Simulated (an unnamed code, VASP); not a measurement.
# Two plane-wave programs on Zn4Se3S

```xyz
8
Lattice="4.0031 0.0000 0.0000 0.0000 4.0031 0.0000 0.0000 0.0000 11.3162" Properties=species:S:1:pos:R:3 pbc="T T T"
Zn    2.0015    0.0000   10.0130
Zn    0.0000    2.0015    1.3031
Zn    2.0015    0.0000    4.2047
Zn    0.0000    2.0015    7.1115
Se    2.0015    2.0015    2.7546
Se    0.0000    0.0000    5.6581
Se    2.0015    2.0015    8.5616
S     0.0000    0.0000    0.0000
```

Alike in both runs: task single point; functional PBE; k mesh 4 × 4 × 2; occupations gaussian, width 0.1 eV; no spin polarisation.

|  | VASP | unnamed code |
| --- | --- | --- |
| version | VASP 6.6.1 | unnamed code |
| potentials or method | VASP PAW PBE potentials, release 64 (Zn, Se, S) | scalar-relativistic, plane waves, PAW |
| plane-wave cutoff (eV) | 520 | 420 |
| valence electrons in the cell | 72 | 102 |

The unnamed code gave:

| Item | Value |
| --- | --- |
| gap on the k mesh at the Fermi level (eV) | 1.30 |
| least direct gap on the mesh (eV) | 1.30 |
| pressure (GPa) | 0.1 |
| traceless stress, the component that is largest in VASP (GPa) | -0.23 |

Estimate VASP's values.

gap on the k mesh at the Fermi level (eV): 1.30; least direct gap on the mesh (eV): 1.30; pressure (GPa): 0.3; traceless stress, the component that is largest in VASP (GPa): -0.23.

VASP's potentials hold 72 valence electrons a cell and the unnamed code's 102, so a difference there can come from the potentials and not from the codes.

Run times:

|  | VASP | unnamed code |
| --- | --- | --- |
| wall time | not given | 1.5 s |
| run on | 1 core | 4 threads |
| processor | Intel Xeon 6975P-C (Granite Rapids) | Intel Xeon 6975P-C (Granite Rapids) |
| launch command | `mpirun -np 1 vasp_std > vasp.out` | `dft run input.yaml --threads 4 --pin off --max-ram 8192MiB --backend cpu --events-out ev --progress --plain --runs-dir out` |

Each time is that of a single run on a host shared with other jobs, which can slow it. A run may also have computed things that aren't shown. The unnamed code was a development build.
